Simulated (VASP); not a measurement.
## Si2Mo: relaxation of cell and atoms with PBE+D3(BJ)

Crystal: Si2Mo.

```
Mo Si
1.0
    -1.60000    1.60000    3.93050
     1.60000   -1.60000    3.93050
     1.60000    1.60000   -3.93050
Mo Si
1 2
Direct
  0.00000 0.00000 0.00000
  0.66700 0.66700 0.00000
  0.33300 0.33300 0.00000
```

```json
{
  "Program": "VASP 6.6.1",
  "Task": "relaxation of cell and atoms",
  "Functional": "PBE",
  "Dispersion": "D3(BJ)",
  "Potentials or basis": "VASP PAW PBE potentials, release 64 (Mo_sv, Si)",
  "Cutoff": "600 eV",
  "k mesh": "12 × 12 × 12",
  "Occupations": "fermi-dirac, width 0.05 eV",
  "Spin": "no spin polarisation",
  "Dipole correction": "no",
  "Further INCAR settings": "ALGO = Normal; EDIFF = 1e-06; IBRION = 2; EDIFFG = -0.01; NSW = 60; ISIF = 3"
}
```

```json
{
 "Relaxed volume": "13.14 Å³/atom",
 "Relaxed cell": "a = 4.501 Å, b = 4.501 Å, c = 4.501 Å, α = 138.64°, β = 138.64°, γ = 59.93°",
 "Space group after relaxing (to 0.1 Å)": "I4/mmm (No. 139)",
 "Energy gained by relaxing": "5.5 meV/atom",
 "Ionic steps": "9",
 "Pressure after relaxing": "0.0 GPa",
 "Band gap on the k mesh": "zero (bands 11 and 12 overlap by 0.98 eV)",
 "Dispersion energy per atom": "-0.589 eV"
}
```

Step by step:
```csv
step,energy change (eV),largest force (eV/Å),pressure (GPa),volume (Å³)
1,0.0000,0.2769,-4.75,40.25
2,0.0239,0.1098,9.14,37.98
3,-0.0154,0.1426,0.21,39.35
4,-0.0154,0.1395,0.28,39.33
5,-0.0164,0.0151,0.12,39.38
6,-0.0165,0.0008,0.10,39.39
7,-0.0165,0.0038,0.09,39.39
8,-0.0165,0.0001,-0.12,39.43
9,-0.0165,0.0017,-0.03,39.41
```

Final structure:
```cif
data_structure
_symmetry_space_group_name_H-M 'P 1'
_symmetry_Int_Tables_number 1
_cell_length_a 4.5008
_cell_length_b 4.5008
_cell_length_c 4.5008
_cell_angle_alpha 138.637
_cell_angle_beta 138.637
_cell_angle_gamma 59.928
_cell_volume 39.41
loop_
_atom_site_label
_atom_site_type_symbol
_atom_site_fract_x
_atom_site_fract_y
_atom_site_fract_z
_atom_site_occupancy
Mo1 Mo 0.00000 0.00000 0.00000 1
Si1 Si 0.66542 0.66542 0.00000 1
Si2 Si 0.33458 0.33458 0.00000 1
```

Levels at points of the mesh, in eV from the Fermi level:
```tsv
k point	band 8	band 9	band 10	band 11	band 12	band 13	band 14	band 15
(0.00, 0.00, 0.00)	-3.14	-2.67	-2.67	0.40	3.11	3.28	3.62	3.62
(0.50, 0.00, 0.00)	-4.54	-2.65	-2.61	-0.52	2.34	3.13	4.22	4.27
(0.50, 0.50, 0.00)	-5.20	-4.52	-3.14	-1.19	2.40	2.83	3.19	3.38
(0.50, 0.50, 0.50)	-2.26	-0.59	-0.59	-0.48	-0.48	0.54	4.79	5.39
```

Wall time 4.9 min on 1 thread of Intel(R) Xeon(R) 6975P-C (Granite Rapids), with other jobs on the host, peak memory 0.3 GiB.
